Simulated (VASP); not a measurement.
Input of a VASP 6.6.1 run:

Contents of INCAR:

```
SYSTEM = MgO
PREC = Accurate ; ENCUT = 520
EDIFF = 1E-6 ; ISMEAR = 0
SIGMA = 0.02 ; LREAL = .False.
LASPH = .True. ; NELM = 120
ALGO = Normal ; ISIF = 2
LWAVE = .False. ; LCHARG = .False.
LDIPOL = .True. ; IDIPOL = 3
DIPOL = 0.5 0.5 0.500 ; GGA = PE
NBANDS = 11 ; GGA_COMPAT = .False.
NELMDL = -8
```

KPOINTS

```
Automatic mesh
0
Gamma
  9 9 1
  0 0 0
```

Contents of POSCAR:

```
MgO
1.0
    3.1790000000      0.0000000000      0.0000000000
   -1.5895000000      2.7530947586      0.0000000000
    0.0000000000      0.0000000000     28.0000000000
Mg O
1 1
Direct
    0.3333333333      0.6666666667      0.5153035714
    0.6666666667      0.3333333333      0.4846964286
```

Potentials or basis: VASP PAW PBE potentials, release 64 (Mg, O).

Run with:

```console
$ cat potpaw_PBE.64/Mg/POTCAR potpaw_PBE.64/O/POTCAR > POTCAR
$ mpirun -np 1 vasp_std > vasp.out
```

Task: Predict the band gap on the k mesh.

Result: 0.40 eV.

Task: Predict the largest force.

Result: 3.855 eV/Å.

Forces in eV/Å, atoms in the order of the input:
```
Mg   0.000  0.000 -3.855
O    0.000  0.000  3.855
```

Caveat: semilocal functionals underestimate gaps, and a narrow one can read as zero.

The PBE single point behind this (2 atoms in its input) needed 59 s of wall time on one MPI rank of Intel Xeon 8481C. The host was shared, so the time is rough.
